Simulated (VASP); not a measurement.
# Si48H21CN in VASP: notebook, part 2 of 2

VASP 6.6.1. The steps go on from the part before.

## 3. Single point, PBE+D3(BJ)

File INCAR:

```
PREC = Accurate
ENCUT = 520
EDIFF = 1E-6
ISMEAR = 0
SIGMA = 0.03
LREAL = Auto
LASPH = T
NELM = 120
ALGO = Normal
ISIF = 2
LWAVE = F
LCHARG = T
GGA = PE
IVDW = 12
LELF = T
LVHAR = T
NBANDS = 152
GGA_COMPAT = F
NELMDL = -8
```

File KPOINTS:

```
regular mesh
0
Gamma
  1 1 1
```

File POSCAR:

```
Si48H21CN
1.0
    7.6805940000      7.6805940000      0.0000000000
   -7.6805940000      7.6805940000      0.0000000000
    0.0000000000      0.0000000000     23.4276500000
Si H N C
48 21 1 1
Direct
   -0.3133758274      0.3143594753      0.4098963831
   -0.1846896217     -0.3188183101      0.4100188026
    0.0501388955     -0.0505802676      0.4294371394
    0.3187148025      0.1845734848      0.4096937593
   -0.0347197756     -0.4599118896      0.4386508250
    0.2083878539     -0.2080406151      0.4296952106
    0.4609649983      0.0363507041      0.4385015142
    0.5396059211     -0.5399411816      0.4393626762
   -0.1238464759      0.3897122410      0.3778382808
   -0.1154103446     -0.1291784203      0.3757870294
    0.1287881510      0.1150135654      0.3759773601
    0.3884794588      0.3756827922      0.3773613231
    0.1152337306     -0.3693272291      0.3770102422
    0.3701922013     -0.1147258923      0.3776952874
    0.6109234520      0.1251809430      0.3773160774
    0.6241581055     -0.3885203410      0.3777616620
   -0.0007280687      0.2508330736      0.3242439596
    0.0033302763     -0.2508708962      0.3119162187
    0.2507450596     -0.0040097159      0.3122507806
    0.4992320906      0.2498726010      0.3122097180
    0.2491702465     -0.4994126105      0.3248438064
    0.4994835686     -0.2490808003      0.3250885172
    0.7491212268      0.0007216890      0.3241154362
    0.7499149805     -0.4997418819      0.3125201631
   -0.1265684659      0.1266222378      0.2645608074
   -0.1234033461     -0.3756665175      0.2568099660
    0.1240479577     -0.1241936496      0.2554330460
    0.3749692407      0.1227515085      0.2568700659
    0.1268317268     -0.6264512875      0.2646463901
    0.3737805956     -0.3735872512      0.2650405824
    0.6262664711     -0.1269484496      0.2646473291
    0.6231918391     -0.6233056324      0.2564704953
   -0.2490158964      0.2490349054      0.2025504906
   -0.2511163850     -0.2488415610      0.2025384108
   -0.0038291309      0.0039202697      0.2024705423
    0.2487814745      0.2509770078      0.2025539053
    0.0035587091     -0.5033402364      0.2028165864
    0.2519850678     -0.2519697044      0.2022409845
    0.5032401791     -0.0035844233      0.2028302028
    0.4960100091     -0.4958921797      0.2026705197
   -0.1249999675      0.3750000325      0.1455079788
   -0.1250000325     -0.1250000325      0.1455079788
    0.1250000325      0.1250000325      0.1455079788
    0.3750000325      0.3750000325      0.1455079788
    0.1249999675     -0.3750000325      0.1455079788
    0.3750000325     -0.1249999675      0.1455079788
    0.6250000325      0.1250000325      0.1455079788
    0.6250000325     -0.3749999675      0.1455079788
   -0.0483719749      0.2983720400      0.1067119835
   -0.2016280251      0.4516279600      0.1067119835
   -0.0483720400     -0.2016280251      0.1067119835
   -0.2016280251     -0.0483720400      0.1067119835
    0.2016280251      0.0483720400      0.1067119835
    0.0483720400      0.2016280251      0.1067119835
    0.4516279600      0.2983719749      0.1067119835
    0.2983719749      0.4516279600      0.1067119835
    0.2016280251     -0.4516279600      0.1067119835
    0.0483719749     -0.2983720400      0.1067119835
    0.4516279600     -0.2016280251      0.1067119835
    0.2983720400     -0.0483719749      0.1067119835
    0.7016279600      0.0483719749      0.1067119835
    0.5483720400      0.2016280251      0.1067119835
    0.7016280251     -0.4516279600      0.1067119835
    0.5483719749     -0.2983720400      0.1067119835
    0.1663168890     -0.1135394606      0.5486914821
    0.2945326885     -0.3321648039      0.5019990481
    0.1100858215     -0.2640657090      0.5633240637
    0.2595233520     -0.2184064800      0.5870703634
    0.0092134150     -0.0103102052      0.4877631346
    0.2491899064     -0.2504532202      0.4984610919
    0.1929838369     -0.2107165800      0.5519099867
```

Potentials or basis: VASP PAW PBE potentials, release 64 (Si, H, N, C).

Launch:

```bash
$ cat potpaw_PBE.64/Si/POTCAR potpaw_PBE.64/H/POTCAR potpaw_PBE.64/N/POTCAR potpaw_PBE.64/C/POTCAR > POTCAR
$ mpirun -np 1 vasp_gam > vasp.out
```

OUTCAR:

```text
PREC = Accurate
   ENCUT = 520
   EDIFF = 1E-6
   ISMEAR = 0
   LREAL = Auto
   LASPH = T
   NELM = 120
   ISIF = 2
   GGA = PE
   IVDW = 12
   NELMDL = -8
 IVDW          = 12

 ion  position               nearest neighbor table
   1  0.687  0.314  0.410-   9 2.34  15 2.34   8 2.35  24 3.12  20 3.14
   2  0.815  0.681  0.410-   5 2.34  10 2.34  16 2.34  24 3.10
   3  0.050  0.949  0.429-  69 1.50  11 2.35  10 2.35   6 2.42
   4  0.319  0.185  0.410-   7 2.33  11 2.33  12 2.34  20 3.09
   5  0.965  0.540  0.439-   2 2.34   9 2.37  13 2.39
   6  0.208  0.792  0.430-  70 1.73  14 2.37  13 2.37   3 2.42
   7  0.461  0.036  0.439-   4 2.33  15 2.37  14 2.39
   8  0.540  0.460  0.439-   1 2.35  16 2.37  12 2.38
   9  0.876  0.390  0.378-   1 2.34   5 2.37  17 2.37  24 2.38
  10  0.885  0.871  0.376-   2 2.34   3 2.35  23 2.37  18 2.38
  11  0.129  0.115  0.376-   4 2.33   3 2.35  17 2.37  19 2.38
  12  0.388  0.376  0.377-   4 2.34  21 2.38  20 2.38   8 2.38
  13  0.115  0.631  0.377-  18 2.34  21 2.37   6 2.37   5 2.39
  14  0.370  0.885  0.378-  19 2.34   6 2.37  22 2.37   7 2.39
[... 363 lines left out ...]

 k-point     1 :       0.0000    0.0000    0.0000
  band No.  band energies     occupation
      1     -18.1036      2.00000
      2     -12.8245      2.00000
      3     -12.5131      2.00000
      4     -11.6860      2.00000
      5     -11.6812      2.00000
      6     -11.5973      2.00000
[... 115 lines left out ...]
    122       1.1117      0.00000
    123       1.1433      0.00000
 [bands above 123 left out]

------------------------ aborting loop because EDIFF is reached ----------------------------------------

 Edisp (eV)  -12.81376

 E8    (eV) :    -5.3117

  FORCE on cell =-STRESS in cart. coord.  units (eV):
  Direction    XX          YY          ZZ          XY          YZ          ZX
  --------------------------------------------------------------------------------------
  -------------------------------------------------------------------------------------
  Total      16.46792     5.30109    -1.25752     0.07181     0.03605     0.00447
  in kB       9.54555     3.07275    -0.72892     0.04162     0.02089     0.00259
  external pressure =        3.96 kB  Pullay stress =        0.00 kB

 VOLUME and BASIS-vectors are now :
 -----------------------------------------------------------------------------
  energy-cutoff  :      520.00
  volume of cell :     2764.07
      direct lattice vectors                 reciprocal lattice vectors
     7.680594000  7.680594000  0.000000000     0.065099132  0.065099132  0.000000000
    -7.680594000  7.680594000  0.000000000    -0.065099132  0.065099132  0.000000000
     0.000000000  0.000000000 23.427650000     0.000000000  0.000000000  0.042684606

 POSITION                                       TOTAL-FORCE (eV/Angst)
 -----------------------------------------------------------------------------------
      2.85921      7.68815      9.60291         0.008964      0.001180     -0.007718
      1.03019     11.49395      9.60578         0.000283      0.004883     -0.021612
     -6.90701      7.67720     10.06070        -0.006984     -0.000489      0.013395
      1.03028      3.86555      9.59816        -0.004940     -0.001457     -0.005523
      3.26573     11.56212     10.27656         0.008535      0.005780     -0.005593
     -4.48218      7.68326     10.06675        -0.007388      0.001811     -0.000141
[... 63 lines left out ...]
     -3.84304      7.67089     11.67777         0.054937     -0.030198     -0.000450
     -4.57994      7.54440     12.92995        -0.010751      0.016459     -0.021097
 -----------------------------------------------------------------------------------
    total drift:                                0.001851     -0.005463      0.018361

  FREE ENERGIE OF THE ION-ELECTRON SYSTEM (eV)
  ---------------------------------------------------
  free  energy   TOTEN  =      -350.0987672312 eV

  energy  without entropy=     -350.0987672312  energy(sigma->0) =     -350.09876723
```

Run time: 23 min. Hardware: 1 thread of Oxide Virtual Turin-like, shared host; peak memory 2 GiB.

What came out:

```
Free energy                : -350.0988 eV
Largest force              : 0.340 eV/Å
Dispersion energy per atom : -0.180 eV
```

Forces on the atoms (eV/Å):
```
Si   0.009  0.001 -0.008
Si   0.000  0.005 -0.022
Si  -0.007  0.000  0.013
Si  -0.005 -0.001 -0.006
Si   0.009  0.006 -0.006
Si  -0.007  0.002  0.000
Si   0.002 -0.006 -0.003
Si  -0.007 -0.004 -0.002
Si  -0.008 -0.008  0.002
Si   0.008  0.005 -0.007
Si   0.004 -0.006 -0.003
Si   0.003 -0.005  0.000
Si  -0.012  0.007 -0.002
Si  -0.004 -0.004 -0.004
Si  -0.002  0.003 -0.003
Si   0.005  0.003 -0.003
Si   0.001  0.005  0.003
Si   0.005 -0.016  0.003
Si   0.001  0.006 -0.004
Si   0.000 -0.004 -0.006
Si  -0.002 -0.006  0.000
Si  -0.005  0.004 -0.001
Si  -0.002 -0.002  0.002
Si  -0.002  0.011  0.001
Si   0.003 -0.001  0.001
Si  -0.001  0.003  0.000
Si  -0.002  0.000  0.006
Si   0.000 -0.001 -0.001
Si   0.001  0.001 -0.005
Si  -0.005 -0.001 -0.001
Si  -0.001  0.001 -0.004
Si   0.000 -0.001  0.000
Si   0.000  0.003  0.000
Si   0.002 -0.002  0.001
Si   0.003  0.000  0.000
Si   0.001 -0.001  0.001
Si  -0.002 -0.003  0.000
Si  -0.001 -0.001  0.000
Si  -0.001  0.002  0.000
Si   0.006 -0.001 -0.002
Si   0.286  0.026 -0.035
Si  -0.316 -0.021 -0.081
Si  -0.319  0.025 -0.096
Si  -0.296 -0.008 -0.044
Si   0.329 -0.004 -0.087
Si   0.326  0.006 -0.091
Si   0.281 -0.028 -0.027
Si  -0.303  0.012 -0.062
H   -0.279 -0.022 -0.006
H    0.254  0.020  0.084
H   -0.256  0.033  0.085
H    0.283 -0.030 -0.014
H   -0.257 -0.032  0.085
H    0.284  0.029 -0.015
H   -0.255  0.027  0.084
H    0.288 -0.031 -0.004
H   -0.292  0.008 -0.018
H    0.257 -0.021  0.083
H   -0.290 -0.011 -0.019
H    0.258  0.021  0.082
H   -0.278  0.020 -0.004
H    0.255 -0.020  0.084
H   -0.255 -0.025  0.084
H    0.288  0.029 -0.007
H   -0.022  0.007  0.009
H   -0.009  0.016 -0.017
H   -0.006 -0.020  0.010
H    0.005  0.013  0.021
H    0.006  0.002 -0.007
N    0.055 -0.030  0.000
C   -0.011  0.016 -0.021
```

Levels at points of the mesh, in eV from the Fermi level:
```csv
k point,band 109,band 110,band 111,band 112,band 113,band 114
"(0.00, 0.00, 0.00)",-0.35,-0.30,-0.20,0.28,0.92,1.01
```

Caveat: the k points lie up to 0.58 Å⁻¹ apart; there is no dipole correction, which matters where the two faces differ.

## 4. Single point, PBE+D3(BJ)

File INCAR:

```
ALGO     = Normal         # electronic algorithm
EDIFF    = 1E-6           # SCF threshold, eV
ENCUT    = 520            # plane-wave cutoff, eV
GGA      = PE             # functional
GGA_COMPAT= False        
ISIF     = 2              # what is computed and relaxed
ISMEAR   = 0              # smearing method
IVDW     = 12             # dispersion correction
LASPH    = True           # aspherical terms in the spheres
LCHARG   = False          # write CHGCAR
LREAL    = Auto         
LWAVE    = False          # write WAVECAR
NBANDS   = 152            # bands
NELM     = 120            # most SCF steps
NELMDL   = -8           
PREC     = Accurate       # precision mode
SIGMA    = 0.03           # smearing width, eV
```

File KPOINTS:

```
k-points
0
Gamma
  1 1 1
```

File POSCAR:

```
Si48H21CN
1.0
    7.6805940000      7.6805940000      0.0000000000
   -7.6805940000      7.6805940000      0.0000000000
    0.0000000000      0.0000000000     23.4276500000
Si H N C
48 21 1 1
Direct
   -0.3131981068      0.3155004027      0.4097950499
   -0.1847427426     -0.3179849111      0.4097545422
    0.0520701914     -0.0523956871      0.4293386661
    0.3174387944      0.1861232998      0.4094254439
   -0.0346329333     -0.4595429077      0.4388081604
    0.2098097491     -0.2132881259      0.4277642871
    0.4612003316      0.0390702204      0.4374723030
    0.5393045121     -0.5392050407      0.4400210862
   -0.1234101165      0.3896698615      0.3780170440
   -0.1153374986     -0.1280074822      0.3760197032
    0.1274719117      0.1152478571      0.3765393883
    0.3888231822      0.3767242482      0.3775282199
    0.1137188738     -0.3709260638      0.3756799764
    0.3714490702     -0.1151996187      0.3782418211
    0.6120887916      0.1264829908      0.3766752534
    0.6241816063     -0.3887149223      0.3779461021
   -0.0005325109      0.2511939832      0.3241994396
    0.0020444382     -0.2501695181      0.3116977588
    0.2501538943     -0.0043378806      0.3131702497
    0.4988549714      0.2504702761      0.3121701067
    0.2494734131     -0.4999902351      0.3243761111
    0.5000612583     -0.2492759675      0.3250893709
    0.7491917943      0.0007167414      0.3239152028
    0.7500263651     -0.4998743587      0.3126334054
   -0.1264137904      0.1268235243      0.2645608501
   -0.1235970812     -0.3759007441      0.2566973640
    0.1239344900     -0.1239880014      0.2556060040
    0.3747912596      0.1220160186      0.2573919706
    0.1269183738     -0.6267853111      0.2643401280
    0.3737854130     -0.3732922219      0.2649692991
    0.6263070278     -0.1268321174      0.2645171838
    0.6231726348     -0.6231407363      0.2563805589
   -0.2489861461      0.2490798889      0.2025410573
   -0.2511602618     -0.2488972858      0.2024936773
   -0.0037775724      0.0040676541      0.2024779694
    0.2490563230      0.2503441140      0.2026341951
    0.0036310343     -0.5033777986      0.2027417603
    0.2518005769     -0.2517586530      0.2022678331
    0.5031063353     -0.0035085177      0.2028735703
    0.4959901539     -0.4956973380      0.2026233532
   -0.1249999675      0.3750000325      0.1455079788
   -0.1250000325     -0.1250000325      0.1455079788
    0.1250000325      0.1250000325      0.1455079788
    0.3750000325      0.3750000325      0.1455079788
    0.1249999675     -0.3750000325      0.1455079788
    0.3750000325     -0.1249999675      0.1455079788
    0.6250000325      0.1250000325      0.1455079788
    0.6250000325     -0.3749999675      0.1455079788
   -0.0483719749      0.2983720400      0.1067119835
   -0.2016280251      0.4516279600      0.1067119835
   -0.0483720400     -0.2016280251      0.1067119835
   -0.2016280251     -0.0483720400      0.1067119835
    0.2016280251      0.0483720400      0.1067119835
    0.0483720400      0.2016280251      0.1067119835
    0.4516279600      0.2983719749      0.1067119835
    0.2983719749      0.4516279600      0.1067119835
    0.2016280251     -0.4516279600      0.1067119835
    0.0483719749     -0.2983720400      0.1067119835
    0.4516279600     -0.2016280251      0.1067119835
    0.2983720400     -0.0483719749      0.1067119835
    0.7016279600      0.0483719749      0.1067119835
    0.5483720400      0.2016280251      0.1067119835
    0.7016280251     -0.4516279600      0.1067119835
    0.5483719749     -0.2983720400      0.1067119835
    0.3699515298     -0.1357107927      0.5228801864
    0.1963712702     -0.3449759224      0.5072542487
    0.2358107980     -0.1517124847      0.5656630520
    0.3557777563     -0.2640306856      0.5691937945
    0.0133405047     -0.0152967336      0.4885049077
    0.2501081297     -0.2737570818      0.4937142223
    0.3043931238     -0.2030470560      0.5403027192
```

Launch:

```bash
$ cat potpaw_PBE.64/Si/POTCAR potpaw_PBE.64/H/POTCAR potpaw_PBE.64/N/POTCAR potpaw_PBE.64/C/POTCAR > POTCAR
$ mpirun -np 1 vasp_gam > vasp.out
```

Wall time 29 min (1 thread of Oxide Virtual Turin-like, shared host); peak memory 2 GiB.

It converged, with:

| Item | Value |
| --- | --- |
| Free energy | -350.2359 eV |
| Largest force | 0.330 eV/Å |
| Dispersion energy per atom | -0.181 eV |

Forces in eV/Å, atoms in the order of the input:
```
Si   0.006  0.000 -0.011
Si  -0.002 -0.003 -0.013
Si  -0.005 -0.001  0.002
Si  -0.004  0.002 -0.009
Si   0.006  0.003 -0.004
Si   0.027  0.005  0.019
Si   0.004 -0.002 -0.003
Si  -0.005  0.000 -0.003
Si  -0.006 -0.007  0.000
Si   0.003  0.002 -0.005
Si   0.005  0.000 -0.005
Si   0.002 -0.004 -0.002
Si  -0.006  0.004 -0.001
Si  -0.011 -0.002 -0.008
Si  -0.004  0.005 -0.003
Si   0.003  0.001 -0.001
Si  -0.003  0.003  0.004
Si   0.002 -0.005  0.002
Si   0.006  0.005 -0.004
Si   0.001 -0.001  0.000
Si  -0.001  0.001  0.004
Si  -0.004  0.001  0.002
Si  -0.003 -0.002  0.003
Si   0.001  0.001  0.003
Si   0.000  0.000  0.000
Si  -0.003 -0.001  0.002
Si  -0.002  0.001  0.002
Si  -0.005  0.000  0.000
Si   0.002  0.001 -0.001
Si   0.001  0.001 -0.002
Si   0.002 -0.001  0.000
Si   0.000  0.000  0.002
Si   0.000  0.000  0.001
Si   0.000 -0.001  0.000
Si   0.003 -0.001  0.000
Si   0.000  0.000 -0.001
Si  -0.001 -0.001  0.001
Si  -0.001  0.000  0.001
Si   0.000  0.000  0.000
Si   0.006 -0.001 -0.002
Si   0.287  0.024 -0.047
Si  -0.309 -0.010 -0.073
Si  -0.307  0.022 -0.110
Si  -0.267 -0.017 -0.024
Si   0.317  0.006 -0.091
Si   0.310  0.005 -0.089
Si   0.268 -0.028 -0.017
Si  -0.304  0.008 -0.084
H   -0.279 -0.021 -0.006
H    0.255  0.020  0.083
H   -0.255  0.033  0.085
H    0.282 -0.030 -0.012
H   -0.257 -0.036  0.083
H    0.283  0.034 -0.012
H   -0.256  0.032  0.082
H    0.287 -0.044  0.002
H   -0.293  0.011 -0.016
H    0.256 -0.019  0.081
H   -0.290 -0.012 -0.014
H    0.258  0.021  0.081
H   -0.277  0.015 -0.002
H    0.255 -0.019  0.083
H   -0.255 -0.026  0.084
H    0.290  0.033 -0.008
H   -0.002  0.020 -0.013
H    0.005 -0.006 -0.007
H   -0.012 -0.007  0.009
H    0.016  0.000  0.011
H    0.006  0.000 -0.011
N   -0.033 -0.032 -0.039
C    0.008  0.024  0.025
```

Levels at points of the mesh, in eV from the Fermi level:
```
           k point  band 108  band 109  band 110  band 111  band 112  band 113  band 114  band 115
(0.00, 0.00, 0.00)     -0.48     -0.39     -0.23     -0.14      0.36      1.01      1.09      1.15
```

Caveat: the k points lie up to 0.58 Å⁻¹ apart; there is no dipole correction, which matters where the two faces differ.

## 5. Summary

```csv
cell,largest force (eV/Å)
"as given, atomic positions A",0.35
"as given, atomic positions B",0.34
"as given, atomic positions C",0.33
```

Alike in all rows: task single point; level PBE+D3(BJ); potentials or basis VASP PAW PBE potentials, release 64 (Si, H, N, C); no spin polarisation; k mesh 1 × 1 × 1; cutoff (eV) 520; smearing gaussian 0.03 eV.

Caveats: all runs use coarse meshes; there is no dipole correction, which matters where the two faces differ.

Total energies depend on the potentials used, so only differences within one code and one set of settings carry meaning.
